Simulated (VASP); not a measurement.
Wanted: the native input for a VASP 6.6.1 run.

- Task: single point
- Functional: PBE
- Potentials or basis: VASP PAW PBE potentials, release 64 (Hg, Br)
- Cutoff: 520 eV
- k mesh: 1 × 1 × 1
- Occupations: gaussian, width 0.01 eV
- Spin: non-collinear spin, zero start, spin-orbit coupling
- Starting moments: [[0.0, 0.0, 0.0], [0.0, 0.0, 0.0], [0.0, 0.0, 0.0], [0.0, 0.0, 0.0]] μB
- Dipole correction: no
- Further INCAR settings: ALGO = Normal; EDIFF = 1e-07; NBANDS = 52

The structure of Hg2Br2 lies in POSCAR:

```
HgBr
1.0
   13.8900000000      0.0000000000      0.0000000000
    0.0000000000      9.0000000000      0.0000000000
    0.0000000000      0.0000000000     13.4700000000
Hg Br
2 2
Direct
    0.4998862500      0.5000000000      0.6651618400
    0.4998862500      0.5000000000      0.3340757200
    0.6757991400      0.5000000000      0.6660504800
    0.3239740800      0.5000000000      0.6660504800
```

These files were run (other wordings do the same):

INCAR

```
SYSTEM = HgBr
ALGO     = Normal         ! electronic algorithm
EDIFF    = 1E-7           ! SCF threshold, eV
ENCUT    = 520            ! plane-wave cutoff, eV
GGA      = PE             ! functional
GGA_COMPAT= .FALSE.      
ISIF     = 2              ! what is computed and relaxed
ISMEAR   = 0              ! smearing method
LASPH    = .TRUE.         ! aspherical terms in the spheres
LCHARG   = .TRUE.         ! write CHGCAR
LORBIT   = 11             ! projections on sites
LORBMOM  = .TRUE.       
LREAL    = .FALSE.        ! projectors in reciprocal space
LSORBIT  = .TRUE.         ! spin-orbit coupling
LVHAR    = .TRUE.       
LWAVE    = .FALSE.        ! write WAVECAR
MAGMOM   = 0 0 0 0 0 0 0 0 0 0 0 0 ! initial moments
NBANDS   = 52             ! bands
NELM     = 150            ! most SCF steps
PREC     = Accurate       ! precision mode
SIGMA    = 0.01           ! smearing width, eV
```

KPOINTS

```
k-points
0
G
  1 1 1
  0 0 0
```

Potentials or basis: VASP PAW PBE potentials, release 64 (Hg, Br).

The run is started by

```console
$ cat potpaw_PBE.64/Hg/POTCAR potpaw_PBE.64/Br/POTCAR > POTCAR
$ mpirun -np 1 vasp_ncl > vasp.out
```

Results of the run:

```json
{
  "Largest force": "0.314 eV/Å",
  "Net moment": "0.00 μB per cell",
  "Valence electrons inside the program's atomic spheres": "Hg 10.44; Br 4.81"
}
```

It took 33 min on 1 thread of Intel Xeon 8259CL (shared host), peak memory 3.9 GiB.
